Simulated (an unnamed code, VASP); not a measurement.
## CoSn3: VASP beside the unnamed code

INCAR

```
SYSTEM = CoSn3
ALGO = Fast ; EDIFF = 1E-7
ENCUT = 520 ; GGA = PE
ISIF = 2 ; ISMEAR = 0
ISPIN = 2 ; LASPH = .TRUE.
LCHARG = .FALSE. ; LMAXMIX = 4
LORBIT = 11 ; LREAL = .FALSE.
LWAVE = .FALSE. ; MAGMOM = 0 0 0 0.5
NBANDS = 38 ; NELM = 150
PREC = Accurate ; SIGMA = 0.1
```

KPOINTS

```
k-points
0
G
  10 10 10
  0 0 0
```

POSCAR

```
CoSn3
1.0
    4.4922809632      0.0000000000      0.0000000000
    0.0000000000      4.4922809632      0.0000000000
    0.0000000000      0.0000000000      4.4922809632
Sn Co
3 1
Direct
    0.0000000000      0.5000000000      0.5000000000
    0.5000000000      0.0000000000      0.5000000000
    0.5000000000      0.5000000000      0.0000000000
    0.0000000000      0.0000000000      0.0000000000
```

Input for the unnamed code:

```yaml
crystal:
  lattice:
    - [4.4922809632, 0.0, 0.0]
    - [0.0, 4.4922809632, 0.0]
    - [0.0, 0.0, 4.4922809632]
  atoms:
    - { symbol: Sn, position: [0.0, 0.5, 0.5] }
    - { symbol: Sn, position: [0.5, 0.0, 0.5] }
    - { symbol: Sn, position: [0.5, 0.5, 0.0] }
    - { symbol: Co, position: [0.0, 0.0, 0.0], spin: 0.5 }
basis:
  ecutwfc: 420
kpoints:
  mp_grid: { grid: [10, 10, 10] }
hamiltonian:
  xc: pbe
scf:
  occupations: { method: gaussian, width: 0.1 }
  lower_state_search: "off"
output:
  forces: true
  stress: true
  eigenvalues: true
  populations: true
magnetization:
  spin_polarized: true
```

Alike in both runs: task single point; functional PBE; k mesh 10 × 10 × 10; occupations gaussian, width 0.1 eV; collinear spin.

|  | VASP | unnamed code |
| --- | --- | --- |
| version | VASP 6.6.1 | unnamed code |
| potentials or method | VASP PAW PBE potentials, release 64 (Sn_d, Co), cutoff 520 eV | scalar-relativistic, plane waves, PAW |
| valence electrons in the cell | 51 | 59 |

The unnamed code gave:

```
gap on the k mesh at the Fermi level (eV)                     : none
pressure (GPa)                                                : 0.0
net moment per atom (μB)                                      : 0.37
size of the moment on the site where the two differ most (μB) : 1.55
```

Question: What did VASP give for the same quantities?

Answer: gap on the k mesh at the Fermi level (eV): none; pressure (GPa): -0.1; net moment per atom (μB): 0.36; size of the moment on the site where the two differ most (μB): 1.51.

Site moments also hang on the region over which each program counts them. A gap of «none» marks a metal or a gap that the smearing closes. With one functional, cell and mesh, what is left measures potentials, basis and numerics. VASP's potentials hold 51 valence electrons a cell and the unnamed code's 59, so a difference there can come from the potentials and not from the codes.

Run times:

|  | VASP | unnamed code |
| --- | --- | --- |
| wall time | not given | 42 s |
| run on | 1 core | 1 thread |
| processor | Intel Xeon 8259CL | Intel Xeon Platinum 8375C (Ice Lake) |
| launch command | `mpirun -np 1 vasp_std > vasp.out` | `dft run input.yaml --threads 1 --pin off --max-ram 2560MiB --backend cpu --events-out ev --progress --plain --runs-dir out` |

Each run was timed once on a host shared with other jobs, which can slow it. A time includes anything else that the run computed. The unnamed code was a development build.
